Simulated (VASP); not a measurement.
A run of VASP 6.6.1 is set up as follows.

File INCAR:

```
SYSTEM = TaN
  PREC = Accurate
  ENCUT = 700
  EDIFF = 1E-6
  ISMEAR = 0
  SIGMA = 0.1
  LREAL = .FALSE.
  LASPH = .TRUE.
  NELM = 120
  ALGO = Normal
  ISIF = 2
  LWAVE = .FALSE.
  LCHARG = .FALSE.
  GGA = PE
  NBANDS = 16
  GGA_COMPAT = .FALSE.
```

The input KPOINTS:

```
Automatic mesh
0
G
  18 18 18
  0 0 0
```

Contents of POSCAR:

```
TaN
1.0
    2.9624363924      0.0000000000      0.0000000000
    0.0000000000      2.9624363924      0.0000000000
    0.0000000000      0.0000000000      3.0918672240
Ta N
1 1
Direct
    0.0000000000      0.0000000000      0.5000000000
    0.5000000000      0.5000000000      0.5000000000
```

Potentials or basis: VASP PAW PBE potentials, release 64 (Ta_sv_GW, N).

Command:

```sh
$ cat potpaw_PBE.64/Ta_sv_GW/POTCAR potpaw_PBE.64/N/POTCAR > POTCAR
$ mpirun -np 1 vasp_std > vasp.out
```

(1) Estimate the band gap on the k mesh.

(2) Estimate the pressure.

Answers

(1) zero (bands 9 and 10 overlap by 4.38 eV).

(2) -0.1 GPa.

Caveat: spin-orbit coupling is left out, which moves the levels of the heavy elements.

The PBE single point behind this (2 atoms in its input) took 5 min on one MPI rank of Intel Xeon Platinum 8259CL (Skylake/Cascade Lake). The host was shared with other jobs, which can slow a run.
